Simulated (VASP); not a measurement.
## Ta3Si2: relaxation of cell and atoms with PBE

Crystal: Ta3Si2.

```
Ta Si
1.0
     1.71466    0.98996    7.94831
    -1.71466    0.98996    7.94831
     0.00000   -1.97992    7.94831
Ta Si
3 2
Direct
  0.00000 0.00000 0.00000
  0.20950 0.20950 0.20950
  0.79050 0.79050 0.79050
  0.40000 0.40000 0.40000
  0.60000 0.60000 0.60000
```

```
Program                : VASP 6.6.1
Task                   : relaxation of cell and atoms
Functional             : PBE
Potentials or basis    : VASP PAW PBE potentials, release 64 (Ta_pv, Si)
Cutoff                 : 600 eV
k mesh                 : 6 × 6 × 6
Occupations            : gaussian, width 0.1 eV
Spin                   : no spin polarisation
Dipole correction      : no
Further INCAR settings : ALGO = Normal; EDIFF = 1e-06; IBRION = 2; EDIFFG = -0.04; NSW = 90; ISIF = 3
```

The relaxed volume is 17.53 Å³/atom, the relaxed cell is a = 8.733 Å, b = 8.733 Å, c = 8.733 Å, α = 22.79°, β = 22.79°, γ = 22.79° and the space group after relaxing (to 0.1 Å) is R-3m (No. 166). The energy gained by relaxing is 114.6 meV/atom and the ionic steps are 13. The pressure after relaxing is -0.2 GPa. The largest force after relaxing is 0.040 eV/Å and the band gap on the k mesh is zero (an odd number of electrons rules out a gap without spin polarisation).

Forces in eV/Å, atoms in the order of the input:
```
Ta   0.000  0.000  0.000
Ta   0.000  0.000 -0.040
Ta   0.000  0.000  0.040
Si   0.000  0.000 -0.039
Si   0.000  0.000  0.039
```

The path:
| step | energy change (eV) | largest force (eV/Å) | pressure (GPa) | volume (Å³) |
| --- | --- | --- | --- | --- |
| 1 | 0.0000 | 1.9765 | 16.96 | 80.95 |
| 2 | 0.4633 | 0.3219 | -18.75 | 102.73 |
| 3 | -0.4896 | 0.7536 | -2.22 | 89.21 |
| 4 | -0.4909 | 0.7937 | -1.52 | 88.81 |
| 5 | -0.5525 | 0.1422 | 0.01 | 87.83 |
| 6 | -0.5579 | 0.1171 | 0.68 | 87.47 |
| 7 | -0.5667 | 0.1375 | -0.79 | 88.12 |
| 8 | -0.5667 | 0.1364 | -0.71 | 88.08 |
| 9 | -0.5698 | 0.1611 | 0.44 | 87.41 |
| 10 | -0.5698 | 0.1514 | 0.32 | 87.48 |
| 11 | -0.5722 | 0.0982 | 0.08 | 87.57 |
| 12 | -0.5730 | 0.0438 | -0.19 | 87.67 |
| 13 | -0.5730 | 0.0398 | -0.17 | 87.66 |

Final structure:
```yaml
crystal:
  lattice:
    - [1.72522, 0.99605, 8.50238]
    - [-1.72522, 0.99605, 8.50238]
    - [0.00000, -1.99211, 8.50238]
  atoms:
    - { symbol: Ta, position: [0.00000, 0.00000, 0.00000] }
    - { symbol: Ta, position: [0.20738, 0.20738, 0.20738] }
    - { symbol: Ta, position: [0.79262, 0.79262, 0.79262] }
    - { symbol: Si, position: [0.39666, 0.39666, 0.39666] }
    - { symbol: Si, position: [0.60334, 0.60334, 0.60334] }
```

Levels at points of the mesh, in eV from the Fermi level:
| k point | band 16 | band 17 | band 18 | band 19 | band 20 | band 21 | band 22 | band 23 | band 24 |
| --- | --- | --- | --- | --- | --- | --- | --- | --- | --- |
| (0.00, 0.00, 0.00) | -2.21 | -0.89 | -0.89 | -0.74 | -0.74 | 0.08 | 0.08 | 1.03 | 1.24 |
| (0.50, 0.00, 0.00) | -2.79 | -2.54 | -1.51 | -0.63 | -0.54 | -0.37 | 0.02 | 1.61 | 2.70 |
| (0.50, 0.50, 0.00) | -3.14 | -2.25 | -1.72 | -1.64 | 0.24 | 0.30 | 0.67 | 1.89 | 2.31 |
| (0.50, 0.50, 0.50) | -2.01 | -1.44 | -1.44 | -0.75 | -0.75 | 0.56 | 0.56 | 0.96 | 1.67 |

Wall time 27 min on 1 thread of Intel(R) Xeon(R) 6975P-C (Granite Rapids) (shared host), peak memory 0.79 GiB.

Caveat: spin-orbit coupling is left out, which moves the levels of the heavy elements.
